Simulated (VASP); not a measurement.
Input of a VASP 6.6.1 run:

Contents of POSCAR:

```
BaZrO3
1.0
    4.2894620125      0.0000000000      0.0000000000
    0.0000000000      4.2894620125      0.0000000000
    0.0000000000      0.0000000000      4.2894620125
Ba Zr O
1 1 3
Direct
    0.0000000000      0.0000000000      0.0000000000
    0.5000000000      0.5000000000      0.5000000000
    0.5000000000      0.5000000000      0.0000000000
    0.5000000000      0.0000000000      0.5000000000
    0.0000000000      0.5000000000      0.5000000000
```

Contents of INCAR.step1:

```
PREC = Accurate
ENCUT = 520
EDIFF = 1E-5
ISMEAR = 0
SIGMA = 0.01
LREAL = F
LASPH = T
NELM = 100
ALGO = Normal
ISIF = 2
LWAVE = T
GGA = PE
NBANDS = 28
```

The input INCAR.step2:

```
PREC = Accurate
ENCUT = 520
EDIFF = 1E-6
ISMEAR = 0
SIGMA = 0.01
LREAL = F
LASPH = T
NELM = 100
ALGO = Normal
ISIF = 2
LWAVE = F
LCHARG = T
GGA = PE
LHFCALC = T
HFSCREEN = 0.2079
PRECFOCK = Fast
LELF = T
LVHAR = T
ISTART = 1
NBANDS = 28
```

Contents of KPOINTS:

```
Automatic mesh
0
Gamma
  4 4 4
```

Potentials or basis: VASP PAW PBE potentials, release 64 (Ba_sv, Zr_sv, O).

Command:

```console
$ cat potpaw_PBE.64/Ba_sv/POTCAR potpaw_PBE.64/Zr_sv/POTCAR potpaw_PBE.64/O/POTCAR > POTCAR
$ cp INCAR.step1 INCAR
$ mpirun -np 1 vasp_std > vasp.out
$ cp INCAR.step2 INCAR
$ mpirun -np 1 vasp_std > vasp.out
```

(1) Estimate the band gap on the k mesh.

(2) Estimate the pressure.

Results:

(1) 4.48 eV (least direct gap 4.82 eV).

(2) -9.0 GPa.

Caveat: the cell differs from its parent crystal (strain +2.0%); the cell stands under tension; the PAW data sets were made with another functional, which shifts forces and pressure a little; spin-orbit coupling is left out, which moves the levels of the heavy elements.

Timing: the HSE06 single point behind this (5 atoms in its input) needed 33 min of wall time on one MPI rank of virtual AMD Turin. The host was shared with other jobs, which can slow a run.
